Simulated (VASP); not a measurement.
# TaN (P-6m2) in VASP: single point with r2SCAN

Aim: the single point of TaN with r2SCAN.

All numbers are computed with VASP 6.6.1; they aren't measurements. Logs are shortened: lines on timing, memory, paths and dates and some standing lists are left out, and cuts for length are marked.

## (1) The cell of the first run

The structure is hexagonal, space group P-6m2 (No. 187). The conventional cell has a = 2.846 Å, b = 2.846 Å, c = 3.072 Å, α = 90.00°, β = 90.00°, γ = 120.00°. Ta (site symmetry -6m2) has 6 N at 2.25 Å and 8 Ta at 2.85 to 3.07 Å within 3.1 Å. N (site symmetry -6m2) has 6 Ta at 2.25 Å and 8 N at 2.85 to 3.07 Å within 3.1 Å.

## (2) Single point, r2SCAN

POSCAR

```
TaN
1.0
    2.8461255956      0.0000000000      0.0000000000
   -1.4230627978      2.4648170681      0.0000000000
    0.0000000000      0.0000000000      3.0721312486
Ta N
1 1
Direct
    0.3333333333      0.6666666667      0.5000000000
    0.0000000000      0.0000000000      0.0000000000
```

INCAR.step1

```
ALGO = Normal ; EDIFF = 1E-5
ENCUT = 770 ; GGA = PE
GGA_COMPAT = F ; ISMEAR = 0
LASPH = T ; LCHARG = F
LREAL = F ; LWAVE = T
NBANDS = 16 ; NELM = 120
PREC = Accurate ; SIGMA = 0.15
```

INCAR.step2

```
ALGO = Normal ; EDIFF = 1E-6
ENCUT = 770 ; GGA_COMPAT = F
ISIF = 2 ; ISMEAR = 0
ISTART = 1 ; LASPH = T
LCHARG = F ; LMIXTAU = T
LREAL = F ; LWAVE = F
METAGGA = R2SCAN ; NBANDS = 16
NELM = 120 ; PREC = Accurate
SIGMA = 0.15
```

KPOINTS

```
k-points
0
Gamma
  24 24 18
```

Potentials or basis: VASP PAW PBE potentials, release 64 (Ta_sv_GW, N).

On the command line:

```bash
cat potpaw_PBE.64/Ta_sv_GW/POTCAR potpaw_PBE.64/N/POTCAR > POTCAR
cp INCAR.step1 INCAR
mpirun -np 1 vasp_std > vasp.out
cp INCAR.step2 INCAR
mpirun -np 1 vasp_std > vasp.out
```

OUTCAR:

```text
EDIFF = 1E-6
   ENCUT = 770
   ISIF = 2
   ISMEAR = 0
   ISTART = 1
   LASPH = T
   LREAL = F
   METAGGA = R2SCAN
   NELM = 120
   PREC = Accurate

 ion  position               nearest neighbor table
   1  0.333  0.667  0.500-   2 2.25   2 2.25   2 2.25   2 2.25   2 2.25   2 2.25
   2  0.000  0.000  0.000-   1 2.25   1 2.25   1 2.25   1 2.25   1 2.25   1 2.25

  LATTYP: Found a hexagonal cell.
 ALAT       =     2.8461255956
 C/A-ratio  =     1.0794081798

  Lattice vectors:

 A1 = (   2.8461255956,   0.0000000000,   0.0000000000)
 A2 = (  -1.4230627978,   2.4648170681,   0.0000000000)
 A3 = (   0.0000000000,   0.0000000000,   3.0721312486)

Analysis of symmetry for initial positions (statically):
=====================================================================
 Subroutine PRICEL returns:
 Original cell was already a primitive cell.

 Routine SETGRP: Setting up the symmetry group for a
 hexagonal supercell.

 Subroutine GETGRP returns: Found 12 space group operations
 (whereof 12 operations were pure point group operations)
 out of a pool of 24 trial point group operations.

The static configuration has the point symmetry D_3h.

Analysis of symmetry for dynamics (positions and initial velocities):
=====================================================================
 Subroutine PRICEL returns:
 Original cell was already a primitive cell.

 Routine SETGRP: Setting up the symmetry group for a
 hexagonal supercell.

 Subroutine GETGRP returns: Found 12 space group operations
 (whereof 12 operations were pure point group operations)
 out of a pool of 24 trial point group operations.

The dynamic configuration has the point symmetry D_3h.

 Subroutine INISYM returns: Found 12 space group operations
 (whereof 12 operations are pure point group operations),
 and found     1 'primitive' translations

----------------------------------------------------------------------------------------

                                     Primitive cell

  volume of cell :      21.5516

  direct lattice vectors                    reciprocal lattice vectors
     2.846125596  0.000000000  0.000000000     0.351354839  0.202854811  0.000000000
    -1.423062798  2.464817068  0.000000000     0.000000000  0.405709622  0.000000000
     0.000000000  0.000000000  3.072131249     0.000000000  0.000000000  0.325506926

  length of vectors
     2.846125596  2.846125596  3.072131249     0.405709622  0.405709622  0.325506926

  position of ions in fractional coordinates (direct lattice)
     0.333333333  0.666666667  0.500000000
     0.000000000  0.000000000  0.000000000

  ion indices of the primitive-cell ions
   primitive index   ion index
                 1           1
                 2           2

----------------------------------------------------------------------------------------

 KPOINTS: k-points

Automatic generation of k-mesh.
 Grid dimensions read from file:
 generate k-points for:   24   24   18

 Generating k-lattice:

  Cartesian coordinates                     Fractional coordinates (reciprocal lattice)
     0.014639785  0.008452284  0.000000000     0.041666667  0.000000000  0.000000000
     0.000000000  0.016904568  0.000000000     0.000000000  0.041666667  0.000000000
     0.000000000  0.000000000  0.018083718     0.000000000  0.000000000  0.055555556

  Length of vectors
     0.016904568  0.016904568  0.018083718

  Shift w.r.t. Gamma in fractional coordinates (k-lattice)
     0.000000000  0.000000000  0.000000000

 Subroutine IBZKPT returns following result:
 ===========================================

 Found    610 irreducible k-points:

 Following reciprocal coordinates:
            Coordinates               Weight
  0.000000  0.000000  0.000000      1.000000
  0.041667  0.000000  0.000000      6.000000
  0.083333 -0.000000  0.000000      6.000000
  0.125000  0.000000  0.000000      6.000000
  0.166667 -0.000000  0.000000      6.000000
  0.208333  0.000000  0.000000      6.000000
[... 16 lines left out ...]
  0.416667  0.041667  0.000000     12.000000
  0.458333  0.041667  0.000000     12.000000
 [... further k-points ...]
   k-points           NKPTS =    610   k-points in BZ     NKDIM =    610   number of bands    NBANDS=     16
   number of dos      NEDOS =    301   number of ions     NIONS =      2
   total plane-waves  NPLWV =  21952
   dimension x,y,z NGX =    28 NGY =   28 NGZ =   28
   dimension x,y,z NGXF=    56 NGYF=   56 NGZF=   56
   ions per type =               1   1
   NGX,Y,Z   is equivalent  to a cutoff of  16.36, 16.36, 15.15 a.u.
   NGXF,Y,Z  is equivalent  to a cutoff of  32.71, 32.71, 30.30 a.u.
 SYSTEM =  unknown system
   PREC   = accura    normal or accurate (medium, high low for compatibility)
   ISTART =      1    job   : 0-new  1-cont  2-samecut
   ICHARG =      0    charge: 1-file 2-atom 10-const
   ISPIN  =      1    spin polarized calculation?
   LNONCOLLINEAR =      F non collinear calculations
   LSORBIT =      F    spin-orbit coupling
   LASPH  =      T    aspherical Exc in radial PAW
   ENCUT  =  770.0 eV  56.59 Ry    7.52 a.u.   6.44  6.44  6.95*2*pi/ulx,y,z
   NELM   =    120;   NELMIN=  2; NELMDL=  0     # of ELM steps
   EDIFF  = 0.1E-05   stopping-criterion for ELM
   LREAL  =      F    real-space projection
   EDIFFG = 0.1E-04   stopping-criterion for IOM
   NSW    =      0    number of steps for IOM
   IBRION =     -1    ionic relax: 0-MD 1-quasi-New 2-CG
   NFREE  =      0    steps in history (QN), initial steepest desc. (CG)
   ISIF   =      2    stress and relaxation
   ISYM   =      2    0-nonsym 1-usesym 2-fastsym
   POTIM  = 0.5000    time-step for ionic-motion
   TEBEG  =    0.0;   TEEND  =   0.0 temperature during run
   PSTRESS=    0.0 pullay stress
   NELECT =      18.0000    total number of electrons
   NUPDOWN=      -1.0000    fix difference up-down
   EMIN   =  10.00;   EMAX   =-10.00  energy-range for DOS
   EFERMI =   0.00;   METHOD = LEGACY
   ISMEAR =     0;   SIGMA  =   0.15  broadening in eV -4-tet -1-fermi 0-gaus
   EFERMI_NEDOS =   21; number of points for ismear=-14 and -15
   IALGO  =     38    algorithm
   IMIX   =      4    mixing-type and parameters
     AMIX     =   0.40;   BMIX     =  1.00
     AMIX_MAG =   1.60;   BMIX_MAG =  1.00
  volume/ion in A,a.u.               =      10.78        72.72
  Fermi-wavevector in a.u.,A,eV,Ry     =   1.541722  2.913433 32.339793  2.376908
  Thomas-Fermi vector in A             =   2.647628
   LORBIT       =      0    0 simple, 1 ext, 2 COOP (PROOUT), +10 PAW based schemes
   METAGGA = R2SCAN    functional components
   LHFCALC =     F    Hartree Fock is set to
   AEXX    =    0.0000 exact exchange contribution
   IVDW    =     0    specifies the selected vdW correction
   LEPSILON=     F    determine dielectric tensor
   LRPA    =     F    only Hartree local field effects (RPA)
 non-spin polarized calculation
 Gauss-broadening in eV      SIGMA  =   0.15
  energy-cutoff  :      770.00
  volume of cell :       21.55
 maximum number of plane-waves:      1070
 NGX is ok and might be reduce to    28

 number of electron      18.0000000 magnetization

 Free energy of the ion-electron system (eV)
  ---------------------------------------------------
  ext. energy  EPLUGINS =         0.00000000
  ---------------------------------------------------
  free energy    TOTEN  =       -62.69450523 eV

  energy without entropy =      -62.69402206  energy(sigma->0) =      -62.69426364

 E-fermi :  12.2596     XC(G=0): -14.6513

 val. band max:       12.2212635535   @ k =   0.0417   0.0000   0.5000
 cond. band min:      12.2763757804   @ k =   0.0417   0.0000   0.4444
 fundamental gap:      0.0551122269
 Fermi energy:        12.2595630820

 k-point     1 :       0.0000    0.0000    0.0000
  band No.  band energies     occupation
      1     -58.3027      2.00000
      2     -24.0040      2.00000
      3     -23.4311      2.00000
      4     -23.4311      2.00000
      5      -6.2490      2.00000
      6       7.5797      2.00000
[... 8 lines left out ...]
     15      25.9553      0.00000
     16      30.2616      0.00000

 k-point     2 :       0.0417    0.0000    0.0000
  band No.  band energies     occupation
      1     -58.3007      2.00000
      2     -24.0005      2.00000
      3     -23.4564      2.00000
      4     -23.4365      2.00000
      5      -6.2104      2.00000
      6       7.6403      2.00000
[... 8 lines left out ...]
     15      25.9940      0.00000
     16      30.2967      0.00000

 k-point     3 :       0.0833   -0.0000    0.0000
  band No.  band energies     occupation
      1     -58.2949      2.00000
      2     -23.9904      2.00000
      3     -23.5300      2.00000
      4     -23.4522      2.00000
      5      -6.0970      2.00000
      6       7.7835      2.00000
[... 8 lines left out ...]
     15      26.0894      0.00000
     16      30.0247      0.00000

 k-point     4 :       0.1250    0.0000    0.0000
  band No.  band energies     occupation
      1     -58.2855      2.00000
      2     -23.9742      2.00000
      3     -23.6454      2.00000
      4     -23.4771      2.00000
      5      -5.9158      2.00000
      6       7.4271      2.00000
[... 8 lines left out ...]
     15      26.2030      0.00000
     16      29.6007      0.00000

 k-point     5 :       0.1667   -0.0000    0.0000
  band No.  band energies     occupation
      1     -58.2733      2.00000
      2     -23.9530      2.00000
      3     -23.7930      2.00000
      4     -23.5093      2.00000
      5      -5.6773      2.00000
      6       6.8865      2.00000
[... 8 lines left out ...]
     15      26.3245      0.00000
     16      29.2907      0.00000

 k-point     6 :       0.2083    0.0000    0.0000
  band No.  band energies     occupation
      1     -58.2591      2.00000
      2     -23.9611      2.00000
      3     -23.9282      2.00000
      4     -23.5465      2.00000
      5      -5.3952      2.00000
      6       6.3252      2.00000
[... 8 lines left out ...]
     15      26.4830      0.00000
     16      29.1582      0.00000

 k-point     7 :       0.2500    0.0000    0.0000
  band No.  band energies     occupation
      1     -58.2438      2.00000
      2     -24.1372      2.00000
      3     -23.9014      2.00000
      4     -23.5862      2.00000
      5      -5.0855      2.00000
      6       5.7821      2.00000
[... 8 lines left out ...]
     15      26.7103      0.00000
     16      29.2242      0.00000

 k-point     8 :       0.2917   -0.0000    0.0000
  band No.  band energies     occupation
      1     -58.2285      2.00000
      2     -24.3093      2.00000
      3     -23.8746      2.00000
      4     -23.6255      2.00000
      5      -4.7661      2.00000
      6       5.2819      2.00000
[... 8 lines left out ...]
     15      26.9868      0.00000
     16      29.4760      0.00000

 k-point     9 :       0.3333   -0.0000    0.0000
  band No.  band energies     occupation
      1     -58.2141      2.00000
      2     -24.4661      2.00000
      3     -23.8494      2.00000
      4     -23.6618      2.00000
      5      -4.4572      2.00000
      6       4.8428      2.00000
[... 8 lines left out ...]
     15      27.1625      0.00000
     16      29.8723      0.00000
[... 172 lines left out ...]
 k-point    19 :       0.2500    0.0417    0.0000
  band No.  band energies     occupation
      1     -58.2351      2.00000
      2     -24.2276      2.00000
      3     -23.8863      2.00000
      4     -23.6167      2.00000
      5      -4.9054      2.00000
      6       5.5200      2.00000
[... 8 lines left out ...]
     15      26.8603      0.00000
     16      29.3242      0.00000

 k-point    20 :       0.2917    0.0417    0.0000
  band No.  band energies     occupation
      1     -58.2203      2.00000
      2     -24.3902      2.00000
      3     -23.8602      2.00000
      4     -23.6563      2.00000
      5      -4.5904      2.00000
      6       5.0582      2.00000
[... 8 lines left out ...]
     15      27.1161      0.00000
     16      29.6583      0.00000

 k-point    21 :       0.3333    0.0417    0.0000
  band No.  band energies     occupation
      1     -58.2069      2.00000
      2     -24.5331      2.00000
      3     -23.8368      2.00000
      4     -23.6916      2.00000
      5      -4.2965      2.00000
      6       4.6634      2.00000
[... 8 lines left out ...]
     15      27.1068      0.00000
     16      29.6769      0.00000

 k-point    22 :       0.3750    0.0417    0.0000
  band No.  band energies     occupation
      1     -58.1960      2.00000
      2     -24.6478      2.00000
      3     -23.8176      2.00000
      4     -23.7202      2.00000
      5      -4.0464      2.00000
      6       4.3497      2.00000
[... 8 lines left out ...]
     15      26.4955      0.00000
     16      29.4580      0.00000

 k-point    23 :       0.4167    0.0417    0.0000
  band No.  band energies     occupation
      1     -58.1883      2.00000
      2     -24.7279      2.00000
      3     -23.8039      2.00000
      4     -23.7404      2.00000
      5      -3.8629      2.00000
      6       4.1307      2.00000
[... 8 lines left out ...]
     15      25.6055      0.00000
     16      29.6045      0.00000

 k-point    24 :       0.4583    0.0417    0.0000
  band No.  band energies     occupation
      1     -58.1843      2.00000
      2     -24.7691      2.00000
      3     -23.7969      2.00000
      4     -23.7507      2.00000
      5      -3.7655      2.00000
      6       4.0177      2.00000
[... 8 lines left out ...]
     15      24.9808      0.00000
     16      29.7491      0.00000

 [... further k-points ...]

------------------------ aborting loop because EDIFF is reached ----------------------------------------

  FORCE on cell =-STRESS in cart. coord.  units (eV):
  Direction    XX          YY          ZZ          XY          YZ          ZX
  --------------------------------------------------------------------------------------
  -------------------------------------------------------------------------------------
  Total        2.6511820      2.6511820     -5.7156008      0.0000000     -0.0000000      0.0000000
  in kB      197.0931843    197.0931843   -424.9070677      0.0000000     -0.0000000      0.0000000
  external PRESSURE =     -10.2402330 kB  Pullay stress =       0.0000000 kB

 VOLUME and BASIS-vectors are now :
 -----------------------------------------------------------------------------
  energy-cutoff  :      770.00
  volume of cell :       21.55
      direct lattice vectors                 reciprocal lattice vectors
     2.846125596  0.000000000  0.000000000     0.351354839  0.202854811  0.000000000
    -1.423062798  2.464817068  0.000000000     0.000000000  0.405709622  0.000000000
     0.000000000  0.000000000  3.072131249     0.000000000  0.000000000  0.325506926

 POSITION                                       TOTAL-FORCE (eV/Angst)
 -----------------------------------------------------------------------------------
     -0.00000      1.64321      1.53607         0.000000      0.000000      0.000000
      0.00000      0.00000      0.00000        -0.000000     -0.000000      0.000000
 -----------------------------------------------------------------------------------
    total drift:                                0.000000     -0.000000     -0.000000

  FREE ENERGIE OF THE ION-ELECTRON SYSTEM (eV)
  ---------------------------------------------------
  free  energy   TOTEN  =       -62.6945052286 eV

  energy  without entropy=      -62.6940220566  energy(sigma->0) =      -62.69426364
```

Run time: 10 min. Hardware: 1 thread of Intel Xeon 6975P-C (Granite Rapids), shared host; peak memory 0.51 GiB.

Results:

```yaml
Free_energy: -62.6945 eV
Pressure: -1.0 GPa
Band_gap_on_the_k_mesh: zero (bands 9 and 10 overlap by 0.36 eV)
```

Stress tensor (GPa, compression positive):
```
 19.71   0.00   0.00
  0.00  19.71   0.00
  0.00   0.00 -42.49
```

Caveat: the stress differs along the axes, from -42 to 20 GPa; the PAW data sets were made with another functional, which shifts forces and pressure a little; spin-orbit coupling is left out, which moves the levels of the heavy elements.

The gap in the log of VASP goes by the Fermi energy; the results here count the filled bands.